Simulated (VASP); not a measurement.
Ni, 13 atoms in the cell. The cell holds a slab with vacuum, 13 atoms: a = 4.976 Å, b = 4.976 Å, c = 19.490 Å, α = 90.00°, β = 90.00°, γ = 120.00°. 

| Quantity | Value |
| --- | --- |
| Program | VASP 6.6.1 |
| Task | relaxation of the atoms |
| Functional | PBE |
| Potentials or basis | VASP PAW PBE potentials, release 64 (Ni) |
| Cutoff | 520 eV |
| k mesh | 6 × 6 × 1 |
| Occupations | gaussian, width 0.1 eV |
| Spin | collinear spin, ferromagnetic start |
| Starting moments | [0.83, 0.83, 0.83, 0.83, 0.89, 0.89, 0.89, 0.89, 0.83, 0.83, 0.83, 0.83, 2.0] μB |
| Dipole correction | yes |
| Atoms held fixed (from 0) | [0, 1, 2, 3, 4, 5, 6, 7, 8, 9, 10, 11] |
| Further INCAR settings | ALGO = Normal; EDIFF = 1e-07; IBRION = 2; EDIFFG = -0.025; NSW = 36 |
| Atoms held along some axes (from 0) | atom 12 along a and b |

Potentials or basis: VASP PAW PBE potentials, release 64 (Ni).

Command:

```bash
$ cat potpaw_PBE.64/Ni/POTCAR > POTCAR
$ mpirun -np 8 vasp_std > vasp.out
```

Hardware: 8 MPI ranks on AMD EPYC 9R45 96-Core Processor (Zen 5), on a shared host.

Question: How long does it take, and how much memory?

Answer: Run time: 10 min on 8 MPI ranks on AMD EPYC 9R45 96-Core Processor (Zen 5), with other jobs on the host, peak memory 0.93 GiB a rank. Counts: scf iterations 116, k points 7, ion steps 3.
